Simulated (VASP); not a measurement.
# PbS (P1) in VASP: single point with PBE

Aim: the single point of PbS with PBE.

All numbers are computed with VASP 6.6.1; they aren't measurements. Logs are shortened: lines on timing, memory, paths and dates and some standing lists are left out, and cuts for length are marked.

### Step 1. The cell of the first run

The typed cell holds 8 atoms: a = 4.290 Å, b = 7.377 Å, c = 7.364 Å, α = 108.80°, β = 90.72°, γ = 90.86°.

### Step 2. Single point, PBE

INCAR

```
  ALGO = Normal
  EDIFF = 1E-6
  ENCUT = 520
  GGA = PE
  ISIF = 2
  ISMEAR = 0
  LASPH = True
  LCHARG = True
  LELF = True
  LREAL = False
  LVHAR = True
  LWAVE = False
  NBANDS = 50
  NELM = 60
  PREC = Accurate
  SIGMA = 0.1
```

KPOINTS

```
k-points
0
Gamma
  4 2 2
```

POSCAR

```
PbS
1.0
   -2.1170813228     -2.1215188636      3.0691758867
   -6.3607973223      2.1203185524     -3.0774595188
    2.1158957529     -6.3544195115     -3.0616111518
Pb S
4 4
Direct
    0.4789718861      0.7610234338      0.7599748623
   -0.0211320518      0.2605492196      0.7603757330
   -0.0211498031      0.7605584396      0.2603821545
    0.4788277012      0.2610407482      0.2599982154
    0.0211540304     -0.0102704640     -0.0106776991
    0.5210938877      0.4886687953      0.9903030293
    0.5211124638      0.9886516499      0.4902891037
    0.0211218857      0.4897781777      0.4893546009
```

Potentials or basis: VASP PAW PBE potentials, release 64 (Pb_d, S).

On the command line:

```
> cat potpaw_PBE.64/Pb_d/POTCAR potpaw_PBE.64/S/POTCAR > POTCAR
> mpirun -np 1 vasp_std > vasp.out
```

OUTCAR:

```text
EDIFF = 1E-6
   ENCUT = 520
   GGA = PE
   ISIF = 2
   ISMEAR = 0
   LASPH = True
   LREAL = False
   NELM = 60
   PREC = Accurate

 ion  position               nearest neighbor table
   1  0.479  0.761  0.760-   5 2.81   7 2.99   8 3.01   5 3.01   6 3.02   8 3.33
   2  0.979  0.261  0.760-   6 2.81   5 3.01   7 3.01   8 3.01   6 3.01   7 3.33
   3  0.979  0.761  0.260-   7 2.81   8 3.01   6 3.01   5 3.01   7 3.01   6 3.33
   4  0.479  0.261  0.260-   8 2.81   6 2.99   5 3.01   8 3.01   7 3.02   5 3.33
   5  0.021  0.990  0.989-   1 2.81   2 3.01   4 3.01   3 3.01   1 3.01   4 3.33
   6  0.521  0.489  0.990-   2 2.81   4 2.99   3 3.01   2 3.01   1 3.02   3 3.33
   7  0.521  0.989  0.490-   3 2.81   1 2.99   2 3.01   3 3.01   4 3.02   2 3.33
   8  0.021  0.490  0.489-   4 2.81   3 3.01   1 3.01   2 3.01   4 3.01   1 3.33

  LATTYP: Found a triclinic cell.
 ALAT       =     4.2898387195
 B/A-ratio  =     1.9758182971
 C/A-ratio  =     1.9762707485
 COS(alpha) =     0.0002805840
 COS(beta)  =     0.4928814214
 COS(gamma) =     0.4952524994

  Lattice vectors:

 A1 = (   2.1170813228,   2.1215188636,  -3.0691758867)
 A2 = (   0.0011855699,   8.4759383751,  -0.0075647349)
 A3 = (   8.4778786451,   0.0012003112,   0.0082836321)

Analysis of symmetry for initial positions (statically):
=====================================================================
 Subroutine PRICEL returns:
 Original cell was already a primitive cell.

 Routine SETGRP: Setting up the symmetry group for a
 triclinic supercell.

 Subroutine GETGRP returns: Found  1 space group operations
 (whereof  1 operations were pure point group operations)
 out of a pool of  2 trial point group operations.

The static configuration has the point symmetry C_1 .

Analysis of symmetry for dynamics (positions and initial velocities):
=====================================================================
 Subroutine PRICEL returns:
 Original cell was already a primitive cell.

 Routine SETGRP: Setting up the symmetry group for a
 triclinic supercell.

 Subroutine GETGRP returns: Found  1 space group operations
 (whereof  1 operations were pure point group operations)
 out of a pool of  2 trial point group operations.

The dynamic configuration has the point symmetry C_1 .

 Subroutine INISYM returns: Found  1 space group operations
 (whereof  1 operations are pure point group operations),
 and found     1 'primitive' translations

----------------------------------------------------------------------------------------

                                     Primitive cell

  volume of cell :     220.5573

  direct lattice vectors                    reciprocal lattice vectors
    -2.117081323 -2.121518864  3.069175887    -0.118096540 -0.117819115  0.162918179
    -6.360797322  2.120318552 -3.077459519    -0.117874544 -0.000056114 -0.081347258
     2.115895753 -6.354419511 -3.061611152     0.000096382 -0.118053821 -0.081536337

  length of vectors
     4.289838720  7.377414888  7.364042708     0.233174762  0.143219369  0.143474347

  position of ions in fractional coordinates (direct lattice)
     0.478971886  0.761023434  0.759974862
     0.978867948  0.260549220  0.760375733
     0.978850197  0.760558440  0.260382155
     0.478827701  0.261040748  0.259998215
     0.021154030  0.989729536  0.989322301
     0.521093888  0.488668795  0.990303029
     0.521112464  0.988651650  0.490289104
     0.021121886  0.489778178  0.489354601

  ion indices of the primitive-cell ions
   primitive index   ion index
                 1           1
                 2           2
                 3           3
                 4           4
                 5           5
                 6           6
                 7           7
                 8           8

----------------------------------------------------------------------------------------

 KPOINTS: k-points

Automatic generation of k-mesh.
 Grid dimensions read from file:
 generate k-points for:    4    2    2

 Generating k-lattice:

  Cartesian coordinates                     Fractional coordinates (reciprocal lattice)
    -0.029524135 -0.029454779  0.040729545     0.250000000  0.000000000  0.000000000
    -0.058937272 -0.000028057 -0.040673629     0.000000000  0.500000000  0.000000000
     0.000048191 -0.059026911 -0.040768169    -0.000000000  0.000000000  0.500000000

  Length of vectors
     0.058293690  0.071609685  0.071737174

  Shift w.r.t. Gamma in fractional coordinates (k-lattice)
     0.000000000  0.000000000  0.000000000

 Subroutine IBZKPT returns following result:
 ===========================================

 Found     12 irreducible k-points:

 Following reciprocal coordinates:
            Coordinates               Weight
  0.000000  0.000000  0.000000      1.000000
  0.250000 -0.000000  0.000000      2.000000
  0.500000 -0.000000  0.000000      1.000000
  0.000000  0.500000  0.000000      1.000000
  0.250000  0.500000  0.000000      2.000000
  0.500000  0.500000  0.000000      1.000000
  0.000000  0.000000  0.500000      1.000000
  0.250000  0.000000  0.500000      2.000000
  0.500000 -0.000000  0.500000      1.000000
  0.000000  0.500000  0.500000      1.000000
  0.250000  0.500000  0.500000      2.000000
  0.500000  0.500000  0.500000      1.000000
   k-points           NKPTS =     12   k-points in BZ     NKDIM =     12   number of bands    NBANDS=     50
   number of dos      NEDOS =    301   number of ions     NIONS =      8
   total plane-waves  NPLWV = 100352
   dimension x,y,z NGX =    32 NGY =   56 NGZ =   56
   dimension x,y,z NGXF=    64 NGYF=  112 NGZF=  112
   ions per type =               4   4
   NGX,Y,Z   is equivalent  to a cutoff of  12.40, 12.62, 12.64 a.u.
   NGXF,Y,Z  is equivalent  to a cutoff of  24.80, 25.24, 25.28 a.u.
 SYSTEM =  unknown system
   PREC   = accura    normal or accurate (medium, high low for compatibility)
   ISTART =      0    job   : 0-new  1-cont  2-samecut
   ICHARG =      2    charge: 1-file 2-atom 10-const
   ISPIN  =      1    spin polarized calculation?
   LNONCOLLINEAR =      F non collinear calculations
   LSORBIT =      F    spin-orbit coupling
   LASPH  =      T    aspherical Exc in radial PAW
   ENCUT  =  520.0 eV  38.22 Ry    6.18 a.u.   7.98 13.72 13.69*2*pi/ulx,y,z
   NELM   =     60;   NELMIN=  2; NELMDL= -5     # of ELM steps
   EDIFF  = 0.1E-05   stopping-criterion for ELM
   LREAL  =      F    real-space projection
   EDIFFG = 0.1E-04   stopping-criterion for IOM
   NSW    =      0    number of steps for IOM
   IBRION =     -1    ionic relax: 0-MD 1-quasi-New 2-CG
   NFREE  =      0    steps in history (QN), initial steepest desc. (CG)
   ISIF   =      2    stress and relaxation
   ISYM   =      2    0-nonsym 1-usesym 2-fastsym
   POTIM  = 0.5000    time-step for ionic-motion
   TEBEG  =    0.0;   TEEND  =   0.0 temperature during run
   PSTRESS=    0.0 pullay stress
   NELECT =      80.0000    total number of electrons
   NUPDOWN=      -1.0000    fix difference up-down
   EMIN   =  10.00;   EMAX   =-10.00  energy-range for DOS
   EFERMI =   0.00;   METHOD = LEGACY
   ISMEAR =     0;   SIGMA  =   0.10  broadening in eV -4-tet -1-fermi 0-gaus
   EFERMI_NEDOS =   21; number of points for ismear=-14 and -15
   IALGO  =     38    algorithm
   IMIX   =      4    mixing-type and parameters
     AMIX     =   0.40;   BMIX     =  1.00
     AMIX_MAG =   1.60;   BMIX_MAG =  1.00
  volume/ion in A,a.u.               =      27.57       186.05
  Fermi-wavevector in a.u.,A,eV,Ry     =   1.167520  2.206293 18.546140  1.363103
  Thomas-Fermi vector in A             =   2.304019
   LORBIT       =      0    0 simple, 1 ext, 2 COOP (PROOUT), +10 PAW based schemes
   GGA     = PE    functional components
   LHFCALC =     F    Hartree Fock is set to
   AEXX    =    0.0000 exact exchange contribution
   IVDW    =     0    specifies the selected vdW correction
   LEPSILON=     F    determine dielectric tensor
   LRPA    =     F    only Hartree local field effects (RPA)
 non-spin polarized calculation
 Gauss-broadening in eV      SIGMA  =   0.10
  energy-cutoff  :      520.00
  volume of cell :      220.56
 maximum number of plane-waves:      5954
 NGX is ok and might be reduce to    32

 number of electron      79.9999991 magnetization

 Free energy of the ion-electron system (eV)
  ---------------------------------------------------
  ext. energy  EPLUGINS =         0.00000000
  ---------------------------------------------------
  free energy    TOTEN  =       -35.00849897 eV

  energy without entropy =      -35.00849897  energy(sigma->0) =      -35.00849897

 E-fermi :   5.3845     XC(G=0):  -9.4125

 val. band max:        4.8916750745   @ k =   0.0000   0.0000   0.0000
 cond. band min:       5.8273356027   @ k =   0.0000   0.0000   0.0000
 fundamental gap:      0.9356605282
 Fermi energy:         5.3844632077

 k-point     1 :       0.0000    0.0000    0.0000
  band No.  band energies     occupation
      1     -11.7056      2.00000
      2     -11.6195      2.00000
      3     -11.6188      2.00000
      4     -11.6137      2.00000
      5     -11.6078      2.00000
      6     -11.6072      2.00000
[... 42 lines left out ...]
     49       9.9333      0.00000
     50       9.9425      0.00000

 k-point     2 :       0.2500   -0.0000    0.0000
  band No.  band energies     occupation
      1     -11.6765      2.00000
      2     -11.6429      2.00000
      3     -11.6423      2.00000
      4     -11.6007      2.00000
      5     -11.5983      2.00000
      6     -11.5973      2.00000
[... 42 lines left out ...]
     49       9.1555      0.00000
     50       9.2759      0.00000

 k-point     3 :       0.5000   -0.0000    0.0000
  band No.  band energies     occupation
      1     -11.6713      2.00000
      2     -11.6706      2.00000
      3     -11.6285      2.00000
      4     -11.6281      2.00000
      5     -11.5968      2.00000
      6     -11.5963      2.00000
[... 42 lines left out ...]
     49       9.7082      0.00000
     50       9.7453      0.00000

 k-point     4 :       0.0000    0.5000    0.0000
  band No.  band energies     occupation
      1     -11.6572      2.00000
      2     -11.6570      2.00000
      3     -11.6062      2.00000
      4     -11.6060      2.00000
      5     -11.5965      2.00000
      6     -11.5963      2.00000
[... 363 lines left out ...]
 k-point    11 :       0.2500    0.5000    0.5000
  band No.  band energies     occupation
      1     -11.6708      2.00000
      2     -11.6682      2.00000
      3     -11.6217      2.00000
      4     -11.6199      2.00000
      5     -11.6085      2.00000
      6     -11.6031      2.00000
[... 42 lines left out ...]
     49       9.0362      0.00000
     50       9.4465      0.00000

 k-point    12 :       0.5000    0.5000    0.5000
  band No.  band energies     occupation
      1     -11.7063      2.00000
      2     -11.7043      2.00000
      3     -11.6211      2.00000
      4     -11.6195      2.00000
      5     -11.6187      2.00000
      6     -11.6152      2.00000
[... 42 lines left out ...]
     49      10.4411      0.00000
     50      10.5553      0.00000

------------------------ aborting loop because EDIFF is reached ----------------------------------------

  FORCE on cell =-STRESS in cart. coord.  units (eV):
  Direction    XX          YY          ZZ          XY          YZ          ZX
  --------------------------------------------------------------------------------------
  -------------------------------------------------------------------------------------
  Total       -0.1034187     -0.0904327     -0.1427475      0.0079735      0.0356605     -0.0065059
  in kB       -0.7512562     -0.6569231     -1.0369494      0.0579210      0.2590457     -0.0472600
  external PRESSURE =      -0.8150429 kB  Pullay stress =       0.0000000 kB

 VOLUME and BASIS-vectors are now :
 -----------------------------------------------------------------------------
  energy-cutoff  :      520.00
  volume of cell :      220.56
      direct lattice vectors                 reciprocal lattice vectors
    -2.117081323 -2.121518864  3.069175887    -0.118096540 -0.117819115  0.162918179
    -6.360797322  2.120318552 -3.077459519    -0.117874544 -0.000056114 -0.081347258
     2.115895753 -6.354419511 -3.061611152     0.000096382 -0.118053821 -0.081536337

 POSITION                                       TOTAL-FORCE (eV/Angst)
 -----------------------------------------------------------------------------------
     -4.24671     -4.23173     -3.19872         0.000099     -0.002368      0.006367
     -2.12077     -6.35599     -0.12549        -0.000120     -0.002984      0.006466
     -6.35912     -2.11860     -0.13351        -0.000144     -0.002571      0.007313
     -2.12402     -2.11449     -0.12975        -0.000327     -0.002227      0.007310
     -4.24695     -4.23291     -6.00985        -0.000287      0.002496     -0.007005
     -2.11614     -6.36218     -2.93645         0.000252      0.002373     -0.006419
     -6.35445     -2.12480     -2.94422        -0.000328      0.002466     -0.007470
     -2.12467     -2.11589     -2.94066         0.000855      0.002814     -0.006563
 -----------------------------------------------------------------------------------
    total drift:                               -0.000515     -0.000630      0.000767

  FREE ENERGIE OF THE ION-ELECTRON SYSTEM (eV)
  ---------------------------------------------------
  free  energy   TOTEN  =       -35.0084989699 eV

  energy  without entropy=      -35.0084989699  energy(sigma->0) =      -35.00849897
```

Run time: 2.2 min. Hardware: 1 thread of Intel Xeon Platinum 8259CL at 2.50GHz (Skylake/Cascade Lake), shared host; peak memory 0.34 GiB.

What came out:

- Free energy: -35.0085 eV
- Pressure: -0.1 GPa
- Largest force: 0.008 eV/Å
- Band gap on the k mesh: 0.94 eV

Forces on the atoms (eV/Å):
```
Pb   0.000 -0.002  0.006
Pb   0.000 -0.003  0.006
Pb   0.000 -0.003  0.007
Pb   0.000 -0.002  0.007
S    0.000  0.002 -0.007
S    0.000  0.002 -0.006
S    0.000  0.002 -0.007
S    0.001  0.003 -0.007
```

Caveat: the k points lie up to 0.45 Å⁻¹ apart; spin-orbit coupling is left out, which moves the levels of the heavy elements. A k mesh can miss the band edges.
